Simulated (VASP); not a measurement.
A run of VASP 6.6.1:

The input POSCAR:

```
ZnS
1.0
    3.8730044530      0.0000000000      0.0000000000
   -1.9365022265      3.3541202452      0.0000000000
    0.0000000000      0.0000000000     12.6847557358
Zn S
4 4
Direct
    0.6666666667      0.3333333333      0.7500000000
    0.3333333333      0.6666666667      0.2500000000
    0.0000000000      0.0000000000      0.5000000000
    0.0000000000      0.0000000000      0.0000000000
    0.6666666667      0.3333333333      0.9375000000
    0.3333333333      0.6666666667      0.4375000000
    0.0000000000      0.0000000000      0.6875000000
    0.0000000000      0.0000000000      0.1875000000
```

Contents of INCAR.step1:

```
PREC     = Accurate       # precision mode
ENCUT    = 520            # plane-wave cutoff, eV
ISMEAR   = -1             # smearing method
SIGMA    = 0.05           # smearing width, eV
LREAL    = False          # projectors in reciprocal space
LASPH    = True           # aspherical terms in the spheres
NELM     = 100            # most SCF steps
NBANDS   = 46             # bands
GGA      = PE             # functional
ALGO     = Normal         # electronic algorithm
EDIFF    = 1E-4           # SCF threshold, eV
LWAVE    = True           # write WAVECAR
LCHARG   = False          # write CHGCAR
```

File INCAR.step2:

```
PREC     = Accurate       # precision mode
ENCUT    = 520            # plane-wave cutoff, eV
EDIFF    = 1E-7           # SCF threshold, eV
ISMEAR   = -1             # smearing method
SIGMA    = 0.05           # smearing width, eV
LREAL    = False          # projectors in reciprocal space
LASPH    = True           # aspherical terms in the spheres
NELM     = 100            # most SCF steps
ALGO     = Normal         # electronic algorithm
ISIF     = 2              # what is computed and relaxed
LWAVE    = False          # write WAVECAR
LCHARG   = False          # write CHGCAR
METAGGA  = R2SCAN         # meta-GGA
LMIXTAU  = True         
NBANDS   = 46             # bands
ISTART   = 1
```

KPOINTS

```
regular mesh
0
Gamma
  8 8 3
```

Potentials or basis: VASP PAW PBE potentials, release 64 (Zn, S).

Command:

```sh
$ cat potpaw_PBE.64/Zn/POTCAR potpaw_PBE.64/S/POTCAR > POTCAR
$ cp INCAR.step1 INCAR
$ mpirun -np 1 vasp_std > vasp.out
$ cp INCAR.step2 INCAR
$ mpirun -np 1 vasp_std > vasp.out
```

Hardware: 1 thread of Intel(R) Xeon(R) 6975P-C (Granite Rapids), on a shared host.

**Question.** Estimate the wall time of this run.

**Answer.** It took 5.7 min on 1 thread of Intel(R) Xeon(R) 6975P-C (Granite Rapids), on a shared host, peak memory 0.37 GiB. Counts: k points 20.
